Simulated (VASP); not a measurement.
# NdHf in VASP: a series of runs

The runs below take NdHf through single point, with PBE.

All numbers are computed with VASP 6.6.1; they aren't measurements. Logs are shortened: lines on timing, memory, paths and dates and some standing lists are left out, and cuts for length are marked.

## 1. The cell of the first run

The typed cell holds 2 atoms: a = 3.402 Å, b = 3.402 Å, c = 5.517 Å, α = 90.00°, β = 90.00°, γ = 120.00°.

## 2. Single point, PBE

INCAR

```
PREC = Accurate
ENCUT = 520
EDIFF = 1E-6
ISMEAR = 0
SIGMA = 0.2
LREAL = False
LASPH = True
NELM = 100
ALGO = Normal
ISIF = 2
LWAVE = False
LCHARG = False
GGA = PE
NBANDS = 19
```

KPOINTS

```
regular mesh
0
Gamma
  7 7 3
```

POSCAR

```
NdHf
1.0
    3.4024642523      0.0000000030      0.0000000000
   -1.7012321288      2.9466204765      0.0000000000
    0.0000000000      0.0000000000      5.5169029453
Nd Hf
1 1
Direct
    0.0000000000      0.0000000000      0.6712738942
    0.6666666667      0.3333333333      0.1720270158
```

Potentials or basis: VASP PAW PBE potentials, release 64 (Nd, Hf_pv).

Command:

```
cat potpaw_PBE.64/Nd/POTCAR potpaw_PBE.64/Hf_pv/POTCAR > POTCAR
mpirun -np 1 vasp_std > vasp.out
```

OUTCAR:

```text
PREC = Accurate
   ENCUT = 520
   EDIFF = 1E-6
   ISMEAR = 0
   LREAL = False
   LASPH = True
   NELM = 100
   ISIF = 2
   GGA = PE

 ion  position               nearest neighbor table
   1  0.000  0.000  0.671-   2 3.38   2 3.38   2 3.38   2 3.39   2 3.39   2 3.39
   2  0.667  0.333  0.172-   1 3.38   1 3.38   1 3.38   1 3.39   1 3.39   1 3.39

  LATTYP: Found a hexagonal cell.
 ALAT       =     3.4024642523
 C/A-ratio  =     1.6214433235

  Lattice vectors:

 A1 = (   3.4024642523,   0.0000000030,   0.0000000000)
 A2 = (  -1.7012321288,   2.9466204765,   0.0000000000)
 A3 = (   0.0000000000,   0.0000000000,   5.5169029453)

Analysis of symmetry for initial positions (statically):
=====================================================================
 Subroutine PRICEL returns:
 Original cell was already a primitive cell.

 Routine SETGRP: Setting up the symmetry group for a
 hexagonal supercell.

 Subroutine GETGRP returns: Found  6 space group operations
 (whereof  6 operations were pure point group operations)
 out of a pool of 24 trial point group operations.

The static configuration has the point symmetry C_3v.

Analysis of symmetry for dynamics (positions and initial velocities):
=====================================================================
 Subroutine PRICEL returns:
 Original cell was already a primitive cell.

 Routine SETGRP: Setting up the symmetry group for a
 hexagonal supercell.

 Subroutine GETGRP returns: Found  6 space group operations
 (whereof  6 operations were pure point group operations)
 out of a pool of 24 trial point group operations.

The dynamic configuration has the point symmetry C_3v.

 Subroutine INISYM returns: Found  6 space group operations
 (whereof  6 operations are pure point group operations),
 and found     1 'primitive' translations

----------------------------------------------------------------------------------------

                                     Primitive cell

  volume of cell :      55.3112

  direct lattice vectors                    reciprocal lattice vectors
     3.402464252  0.000000003  0.000000000     0.293904631  0.169685918  0.000000000
    -1.701232129  2.946620477  0.000000000    -0.000000000  0.339371835  0.000000000
     0.000000000  0.000000000  5.516902945     0.000000000  0.000000000  0.181261119

  length of vectors
     3.402464252  3.402464252  5.516902945     0.339371835  0.339371835  0.181261119

  position of ions in fractional coordinates (direct lattice)
     0.000000000  0.000000000  0.671273894
     0.666666667  0.333333333  0.172027016

  ion indices of the primitive-cell ions
   primitive index   ion index
                 1           1
                 2           2

----------------------------------------------------------------------------------------

 KPOINTS: regular mesh

Automatic generation of k-mesh.
 Grid dimensions read from file:
 generate k-points for:    7    7    3

 Generating k-lattice:

  Cartesian coordinates                     Fractional coordinates (reciprocal lattice)
     0.041986376  0.024240845  0.000000000     0.142857143  0.000000000  0.000000000
    -0.000000000  0.048481691  0.000000000     0.000000000  0.142857143  0.000000000
     0.000000000  0.000000000  0.060420373     0.000000000  0.000000000  0.333333333

  Length of vectors
     0.048481691  0.048481691  0.060420373

  Shift w.r.t. Gamma in fractional coordinates (k-lattice)
     0.000000000  0.000000000  0.000000000

 Subroutine IBZKPT returns following result:
 ===========================================

 Found     20 irreducible k-points:

 Following reciprocal coordinates:
            Coordinates               Weight
  0.000000  0.000000  0.000000      1.000000
  0.142857  0.000000  0.000000      6.000000
  0.285714  0.000000  0.000000      6.000000
  0.428571  0.000000  0.000000      6.000000
  0.142857  0.142857  0.000000      6.000000
  0.285714  0.142857  0.000000     12.000000
[... 12 lines left out ...]
  0.428571  0.142857  0.333333     12.000000
  0.285714  0.285714  0.333333     12.000000
   k-points           NKPTS =     20   k-points in BZ     NKDIM =     20   number of bands    NBANDS=     19
   number of dos      NEDOS =    301   number of ions     NIONS =      2
   total plane-waves  NPLWV =  32928
   dimension x,y,z NGX =    28 NGY =   28 NGZ =   42
   dimension x,y,z NGXF=    56 NGYF=   56 NGZF=   84
   ions per type =               1   1
   NGX,Y,Z   is equivalent  to a cutoff of  13.68, 13.68, 12.66 a.u.
   NGXF,Y,Z  is equivalent  to a cutoff of  27.36, 27.36, 25.31 a.u.
 SYSTEM =  unknown system
   PREC   = accura    normal or accurate (medium, high low for compatibility)
   ISTART =      0    job   : 0-new  1-cont  2-samecut
   ICHARG =      2    charge: 1-file 2-atom 10-const
   ISPIN  =      1    spin polarized calculation?
   LNONCOLLINEAR =      F non collinear calculations
   LSORBIT =      F    spin-orbit coupling
   LASPH  =      T    aspherical Exc in radial PAW
   ENCUT  =  520.0 eV  38.22 Ry    6.18 a.u.   6.33  6.33 10.26*2*pi/ulx,y,z
   NELM   =    100;   NELMIN=  2; NELMDL= -5     # of ELM steps
   EDIFF  = 0.1E-05   stopping-criterion for ELM
   LREAL  =      F    real-space projection
   EDIFFG = 0.1E-04   stopping-criterion for IOM
   NSW    =      0    number of steps for IOM
   IBRION =     -1    ionic relax: 0-MD 1-quasi-New 2-CG
   NFREE  =      0    steps in history (QN), initial steepest desc. (CG)
   ISIF   =      2    stress and relaxation
   ISYM   =      2    0-nonsym 1-usesym 2-fastsym
   POTIM  = 0.5000    time-step for ionic-motion
   TEBEG  =    0.0;   TEEND  =   0.0 temperature during run
   PSTRESS=    0.0 pullay stress
   NELECT =      24.0000    total number of electrons
   NUPDOWN=      -1.0000    fix difference up-down
   EMIN   =  10.00;   EMAX   =-10.00  energy-range for DOS
   EFERMI =   0.00;   METHOD = LEGACY
   ISMEAR =     0;   SIGMA  =   0.20  broadening in eV -4-tet -1-fermi 0-gaus
   EFERMI_NEDOS =   21; number of points for ismear=-14 and -15
   IALGO  =     38    algorithm
   IMIX   =      4    mixing-type and parameters
     AMIX     =   0.40;   BMIX     =  1.00
     AMIX_MAG =   1.60;   BMIX_MAG =  1.00
  volume/ion in A,a.u.               =      27.66       186.63
  Fermi-wavevector in a.u.,A,eV,Ry     =   1.239389  2.342105 20.899697  1.536084
  Thomas-Fermi vector in A             =   2.373874
   LORBIT       =      0    0 simple, 1 ext, 2 COOP (PROOUT), +10 PAW based schemes
   GGA     = PE    functional components
   LHFCALC =     F    Hartree Fock is set to
   AEXX    =    0.0000 exact exchange contribution
   IVDW    =     0    specifies the selected vdW correction
   LEPSILON=     F    determine dielectric tensor
   LRPA    =     F    only Hartree local field effects (RPA)
 non-spin polarized calculation
 Gauss-broadening in eV      SIGMA  =   0.20
  energy-cutoff  :      520.00
  volume of cell :       55.31
 maximum number of plane-waves:      1499
 NGX is ok and might be reduce to    28
   NGX = 13   NGY = 13   NGZ = 21

 number of electron      24.0000001 magnetization

 Free energy of the ion-electron system (eV)
  ---------------------------------------------------
  ext. energy  EPLUGINS =         0.00000000
  ---------------------------------------------------
  free energy    TOTEN  =       -14.64260308 eV

  energy without entropy =      -14.32834715  energy(sigma->0) =      -14.48547511

 E-fermi :   4.7215     XC(G=0): -10.6608

 val. band max:        4.7184985119   @ k =   0.0000   0.2857   0.3333
 cond. band min:       4.7323127822   @ k =   0.1429   0.1429   0.0000
 fundamental gap:      0.0138142704
 Fermi energy:         4.7214564549

 k-point     1 :       0.0000    0.0000    0.0000
  band No.  band energies     occupation
      1     -32.1114      2.00000
      2     -26.2439      2.00000
      3     -26.0170      2.00000
      4     -26.0170      2.00000
      5     -13.4210      2.00000
      6     -12.5615      2.00000
[... 11 lines left out ...]
     18       6.2608      0.00000
     19       6.4733      0.00000

 k-point     2 :       0.1429    0.0000    0.0000
  band No.  band energies     occupation
      1     -32.0737      2.00000
      2     -26.2355      2.00000
      3     -26.0719      2.00000
      4     -26.0303      2.00000
      5     -13.3760      2.00000
      6     -12.8923      2.00000
[... 11 lines left out ...]
     18       5.8674      0.00000
     19       6.7379      0.00000

 k-point     3 :       0.2857    0.0000    0.0000
  band No.  band energies     occupation
      1     -31.9874      2.00000
      2     -26.2165      2.00000
      3     -26.1932      2.00000
      4     -26.0599      2.00000
      5     -13.5711      2.00000
      6     -13.2719      2.00000
[... 11 lines left out ...]
     18       5.2857      0.00007
     19       6.4423      0.00000

 k-point     4 :       0.4286    0.0000    0.0000
  band No.  band energies     occupation
      1     -31.9166      2.00000
      2     -26.2885      2.00000
      3     -26.2012      2.00000
      4     -26.0835      2.00000
      5     -14.0658      2.00000
      6     -13.1855      2.00000
[... 11 lines left out ...]
     18       5.3356      0.00001
     19       6.1440      0.00000

 k-point     5 :       0.1429    0.1429    0.0000
  band No.  band energies     occupation
      1     -32.0116      2.00000
      2     -26.2218      2.00000
      3     -26.1521      2.00000
      4     -26.0596      2.00000
      5     -13.3452      2.00000
      6     -13.3011      2.00000
[... 11 lines left out ...]
     18       5.1986      0.00074
     19       6.4810      0.00000
[... 246 lines left out ...]
      2     -26.2467      2.00000
      3     -26.2034      2.00000
      4     -26.1019      2.00000
      5     -13.8269      2.00000
      6     -13.2082      2.00000
[... 11 lines left out ...]
     18       5.4582      0.00000
     19       5.8158      0.00000

 k-point    18 :      -0.1429    0.4286    0.3333
  band No.  band energies     occupation
      1     -31.9326      2.00000
      2     -26.2467      2.00000
      3     -26.2034      2.00000
      4     -26.1019      2.00000
      5     -13.8269      2.00000
      6     -13.2082      2.00000
[... 11 lines left out ...]
     18       5.4592      0.00000
     19       5.8160      0.00000

 k-point    19 :       0.4286    0.1429    0.3333
  band No.  band energies     occupation
      1     -31.8964      2.00000
      2     -26.2871      2.00000
      3     -26.1976      2.00000
      4     -26.1212      2.00000
      5     -14.0324      2.00000
      6     -13.1538      2.00000
[... 11 lines left out ...]
     18       5.3071      0.00003
     19       5.7401      0.00000

 k-point    20 :       0.2857    0.2857    0.3333
  band No.  band energies     occupation
      1     -31.8875      2.00000
      2     -26.2489      2.00000
      3     -26.1961      2.00000
      4     -26.1752      2.00000
      5     -13.8351      2.00000
      6     -13.4421      2.00000
[... 11 lines left out ...]
     18       5.3651      0.00001
     19       5.5573      0.00000

------------------------ aborting loop because EDIFF is reached ----------------------------------------

  FORCE on cell =-STRESS in cart. coord.  units (eV):
  Direction    XX          YY          ZZ          XY          YZ          ZX
  --------------------------------------------------------------------------------------
  -------------------------------------------------------------------------------------
  Total       -2.7165079     -2.7165079     -1.8317679      0.0000000      0.0000000      0.0000000
  in kB      -78.6879881    -78.6879881    -53.0600798      0.0000000      0.0000000      0.0000000
  external PRESSURE =     -70.1453520 kB  Pullay stress =       0.0000000 kB

 VOLUME and BASIS-vectors are now :
 -----------------------------------------------------------------------------
  energy-cutoff  :      520.00
  volume of cell :       55.31
      direct lattice vectors                 reciprocal lattice vectors
     3.402464252  0.000000003  0.000000000     0.293904631  0.169685918  0.000000000
    -1.701232129  2.946620477  0.000000000    -0.000000000  0.339371835  0.000000000
     0.000000000  0.000000000  5.516902945     0.000000000  0.000000000  0.181261119

 POSITION                                       TOTAL-FORCE (eV/Angst)
 -----------------------------------------------------------------------------------
      0.00000      0.00000      3.70335        -0.000000      0.000000      0.012030
      1.70123      0.98221      0.94906         0.000000     -0.000000     -0.012030
 -----------------------------------------------------------------------------------
    total drift:                               -0.000000      0.000000      0.000024

  FREE ENERGIE OF THE ION-ELECTRON SYSTEM (eV)
  ---------------------------------------------------
  free  energy   TOTEN  =       -14.6426030761 eV

  energy  without entropy=      -14.3283471529  energy(sigma->0) =      -14.48547511
```

Run time: 57 s. Hardware: 1 thread of AMD EPYC 7R13 (Zen 3), shared host; peak memory 0.16 GiB.

What came out:

```
Free energy            : -14.6426 eV
Pressure               : -7.0 GPa
Largest force          : 0.012 eV/Å
Band gap on the k mesh : zero (band 12 reaches 4.85 eV, above the bottom of band 13 at 4.73 eV)
```

Forces on the atoms (eV/Å):
```
Nd   0.000  0.000  0.012
Hf   0.000  0.000 -0.012
```

Levels at points of the mesh, in eV from the Fermi level:
| k point | band 9 | band 10 | band 11 | band 12 | band 13 | band 14 | band 15 | band 16 |
| --- | --- | --- | --- | --- | --- | --- | --- | --- |
| (0.00, 0.00, 0.00) | -2.07 | -0.23 | -0.04 | 0.10 | 0.10 | 0.24 | 0.24 | 0.54 |

Caveat: the k points lie up to 0.38 Å⁻¹ apart; spin-orbit coupling is left out, which moves the levels of the heavy elements; without U or exact exchange the f levels are misplaced, which can close gaps and shift moments and volumes. Spin polarisation is off, so any magnetic state and its effect on volume and gap are missing.

## 3. Single point, PBE

This run uses another cell than the first one, of 27.52 Å³/atom, 0.995 times its volume.

INCAR

```
PREC = Accurate
ENCUT = 520
EDIFF = 1E-6
ISMEAR = 0
SIGMA = 0.2
LREAL = F
LASPH = T
NELM = 100
ALGO = Normal
ISIF = 2
LWAVE = F
LCHARG = F
GGA = PE
NBANDS = 19
```

KPOINTS

```
regular mesh
0
Gamma
  7 7 4
```

POSCAR

```
NdHf
1.0
    3.3850055129      0.0000000000      0.0000000000
   -1.6925027565      2.9315007661      0.0000000000
    0.0000000000      0.0000000000      5.5469692178
Nd Hf
1 1
Direct
    0.0000000000      0.0000000000      0.5000000000
    0.6666666667      0.3333333333      0.0000000000
```

Potentials or basis: VASP PAW PBE potentials, release 64 (Nd, Hf_pv).

Command:

```
cat potpaw_PBE.64/Nd/POTCAR potpaw_PBE.64/Hf_pv/POTCAR > POTCAR
mpirun -np 1 vasp_std > vasp.out
```

Run time: 81 s. Hardware: 1 thread of AMD EPYC 7R13 (Zen 3), shared host; peak memory 0.17 GiB.

The run converged. Its results:

```yaml
Free_energy: -14.6613 eV
Pressure: -7.0 GPa
Band_gap_on_the_k_mesh: zero (band 12 reaches 4.90 eV, above the bottom of band 13 at 4.76 eV)
```

Stress tensor (GPa, compression positive):
```
-7.77  0.00  0.00
 0.00 -7.77  0.00
 0.00  0.00 -5.60
```

Levels at points of the mesh, in eV from the Fermi level:
| k point | band 8 | band 9 | band 10 | band 11 | band 12 | band 13 | band 14 | band 15 | band 16 | band 17 |
| --- | --- | --- | --- | --- | --- | --- | --- | --- | --- | --- |
| (0.00, 0.00, 0.00) | -5.51 | -2.07 | -0.24 | -0.04 | 0.10 | 0.10 | 0.24 | 0.24 | 0.60 | 1.55 |
| (0.00, 0.00, 0.50) | -4.40 | -2.43 | -0.29 | -0.22 | 0.14 | 0.14 | 0.29 | 0.29 | 0.55 | 0.70 |

Caveat: spin-orbit coupling is left out, which moves the levels of the heavy elements; without U or exact exchange the f levels are misplaced, which can close gaps and shift moments and volumes. Spin polarisation is off, so any magnetic state and its effect on volume and gap are missing.
